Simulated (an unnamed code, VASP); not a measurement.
## One calculation of BP, two programs

File INCAR:

```
ALGO     = Normal         # electronic algorithm
DIPOL    = 0.5 0.5 0.500
EDIFF    = 1E-6           # SCF threshold, eV
ENCUT    = 420            # plane-wave cutoff, eV
GGA      = PE             # functional
GGA_COMPAT= F            
IDIPOL   = 3            
ISIF     = 2              # what is computed and relaxed
ISMEAR   = 0              # smearing method
LASPH    = T              # aspherical terms in the spheres
LCHARG   = F              # write CHGCAR
LDIPOL   = T            
LREAL    = F              # projectors in reciprocal space
LWAVE    = F              # write WAVECAR
NBANDS   = 11             # bands
NELM     = 120            # most SCF steps
NELMDL   = -8           
PREC     = Accurate       # precision mode
SIGMA    = 0.02           # smearing width, eV
```

KPOINTS

```
k-points
0
Gamma
  12 12 1
```

File POSCAR:

```
BP
1.0
    3.1590000000      0.0000000000      0.0000000000
   -1.5795000000      2.7357742506      0.0000000000
    0.0000000000      0.0000000000     28.0000000000
B P
1 1
Direct
    0.3333333333      0.6666666667      0.5076607143
    0.6666666667      0.3333333333      0.4923392857
```

Input for the unnamed code:

```yaml
crystal:
  lattice:
    - [3.159, 0.0, 0.0]
    - [-1.5795, 2.7357742506, 0.0]
    - [0.0, 0.0, 28.0]
  atoms:
    - { symbol: B, position: [0.3333333333, 0.6666666667, 0.5076607143] }
    - { symbol: P, position: [0.6666666667, 0.3333333333, 0.4923392857] }
  periodic: [true, true, false]
basis:
  ecutwfc: 420
kpoints:
  mp_grid: { grid: [12, 12, 1] }
hamiltonian:
  xc: pbe
scf:
  occupations: { method: gaussian, width: 0.02 }
output:
  forces: true
  stress: true
  eigenvalues: true
```

Alike in both runs: task single point; functional PBE; k mesh 12 × 12 × 1; occupations gaussian, width 0.02 eV; no spin polarisation.

```csv
,VASP,unnamed code
version,VASP 6.6.1,unnamed code
potentials or method,"VASP PAW PBE potentials, release 64 (B, P)","scalar-relativistic, plane waves, PAW"
plane-wave cutoff (eV),420,420
valence electrons in the cell,8,8
```

```tsv
	VASP	unnamed code	unnamed code less VASP
gap on the k mesh at the Fermi level (eV)	1.18	1.17	-0.015
least direct gap on the mesh (eV)	1.18	1.17	-0.015
rms of the force components (eV/Å)	0.817	0.814	-0.0025
```

Atom by atom the forces differ by 0.002 eV/Å (rms over components).

Cost of the runs:

|  | unnamed code | VASP |
| --- | --- | --- |
| wall time | 3.3 s | not given |
| run on | 1 thread | 1 core |
| processor | AMD EPYC 7R43 (Zen 3) | Intel Xeon 6975P-C (Granite Rapids) |
| launch command | `dft run input.yaml --threads 1 --pin off --max-ram 3072MiB --backend cpu --events-out ev --progress --plain --runs-dir out` | `mpirun -np 1 vasp_std > vasp.out` |

Each run was timed once on a host shared with other jobs, which can slow it. A run may also have computed things that aren't shown. The unnamed code was a development build.
